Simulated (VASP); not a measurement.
Runs of VASP 6.6.1 on S. The structure is that of space group Fd-3m (No. 227), or close to it. The cells are those of the table. This isn't the form of S at room conditions, which is orthorhombic, of S8 rings.

```csv
task,level,cell,gap on the mesh (eV),pressure (GPa)
electric field gradients,PBE,"a = 4.123 Å, angles 60.0°, 2 atoms",none,-0.9
electric field gradients,PBE,"a = 4.040 Å, angles 60.0°, 2 atoms",none,(a)
single point,PBEsol,"a = 4.096 Å, angles 60.0°, 2 atoms",none,-2.5
electric field gradients,PBE,"a = 4.068 Å, angles 60.0°, 2 atoms",none,0.8
single point,PBE,"a = 4.123 Å, angles 60.0°, 2 atoms",none,-0.9
```

Alike in all rows: potentials or basis VASP PAW PBE potentials, release 64 (S); no spin polarisation; k mesh 12 × 12 × 12; cutoff (eV) 520; smearing fermi-dirac 0.05 eV.

Question: Estimate the missing entries.

Answer: (a) 1.8.

Caveats: the PAW data sets were made with another functional, which shifts forces and pressure a little (at least some runs).

A gap of «none» marks levels without a gap at the run's occupations.

Cost: 5 timed runs behind this (inputs of 2 atoms) took 30 to 42 s of wall time each (median 36 s), on one MPI rank of AMD EPYC 7R13 or Intel Xeon 8259CL. Of these: PBE single point, 30 s; PBEsol single point, 42 s. The times give a sense of scale, and aren't a controlled comparison. The hosts were shared, so the times are rough.
